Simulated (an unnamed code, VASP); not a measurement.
# Cs in VASP and in the unnamed code

```
CELL_PARAMETERS angstrom
0.00000 3.43666 3.43666
3.43666 0.00000 3.43666
3.43666 3.43666 0.00000
ATOMIC_POSITIONS crystal
Cs 0.00000 0.00000 0.00000
```

Alike in both runs: task relaxation of cell and atoms; functional r2SCAN; k mesh 10 × 10 × 10; occupations gaussian, width 0.1 eV; no spin polarisation.

|  | VASP | unnamed code |
| --- | --- | --- |
| version | VASP 6.6.1 | unnamed code |
| potentials or method | VASP PAW PBE potentials, release 64 (Cs_sv), cutoff 600 eV | scalar-relativistic, plane waves, PAW |
| valence electrons in the cell | 9 | 9 |

```tsv
	VASP	unnamed code	unnamed code less VASP
gap on the k mesh at the Fermi level, each at its own relaxed structure (eV)	none	none	-
relaxed volume (Å³/atom)	122.76	124.17	+1.413
relaxed length of the cell vector where the two differ most in proportion (Å)	5.579	5.600	+0.0213
```

VASP's potentials were made for PBE, not for r2SCAN. A gap of «none» marks a metal or a gap that the smearing closes.

Neither program's run includes spin-orbit coupling. Noted on VASP's run: the volume moved by over 15 %.

Cost of the runs:

- unnamed code: 47 s of wall time on 1 thread of an Arm Neoverse V2, started by `dft run input.yaml --threads 1 --pin off --max-ram 2560MiB --backend cpu --events-out ev --progress --plain --runs-dir out`.

Each time is that of a single run on a shared host, so it is rough. The unnamed code's time covers its whole relaxation, of 7 steps. The unnamed code was a development build. These times show the scale of the cost.
